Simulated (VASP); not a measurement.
Set up this calculation in VASP 6.6.1, as the native input.

```
Task                   : single point
Functional             : LDA
Potentials or basis    : VASP PAW LDA potentials, release 64 (Si, O)
Cutoff                 : 600 eV
k mesh                 : 14 × 14 × 14
Occupations            : methfessel-paxton, width 0.1 eV
Spin                   : no spin polarisation
Dipole correction      : no
Further INCAR settings : ALGO = Normal; EDIFF = 1e-06; NBANDS = 19
```

The structure of Si4O lies in POSCAR:

```
Si4O
1.0
   -2.0013763458      2.0013763458      4.7167466419
    2.0013763458     -2.0013763458      4.7167466419
    2.0013763458      2.0013763458     -4.7167466419
Si O
4 1
Direct
    0.6573449004      0.6573449004      0.0000000000
    0.5000000000      0.0000000000      0.5000000000
    0.0000000000      0.5000000000      0.5000000000
    0.3426550996      0.3426550996      0.0000000000
    0.0000000000      0.0000000000      0.0000000000
```

The input as run:

INCAR

```
SYSTEM = Si4O
ALGO = Normal ; EDIFF = 1E-6
ENCUT = 600 ; GGA = CA
GGA_COMPAT = .False. ; ISIF = 2
ISMEAR = 1 ; LASPH = .True.
LCHARG = .True. ; LELF = .True.
LREAL = .False. ; LVHAR = .True.
LWAVE = .False. ; NBANDS = 19
NELM = 120 ; PREC = Accurate
SIGMA = 0.1
```

KPOINTS

```
k-points
0
Gamma
  14 14 14
  0 0 0
```

Potentials or basis: VASP PAW LDA potentials, release 64 (Si, O).

Launch:

```console
$ cat potpaw_LDA.64/Si/POTCAR potpaw_LDA.64/O/POTCAR > POTCAR
$ mpirun -np 1 vasp_std > vasp.out
```

Results of the run:

| Item | Value |
| --- | --- |
| Pressure | -4.6 GPa |
| Largest force | 0.118 eV/Å |
| Band gap on the k mesh | zero (bands 11 and 12 overlap by 1.43 eV) |

Caveat: the cell stands under tension.

Wall time 18 min on 1 thread of Oxide Virtual Turin-like Processor, on a shared host, peak memory 0.46 GiB.
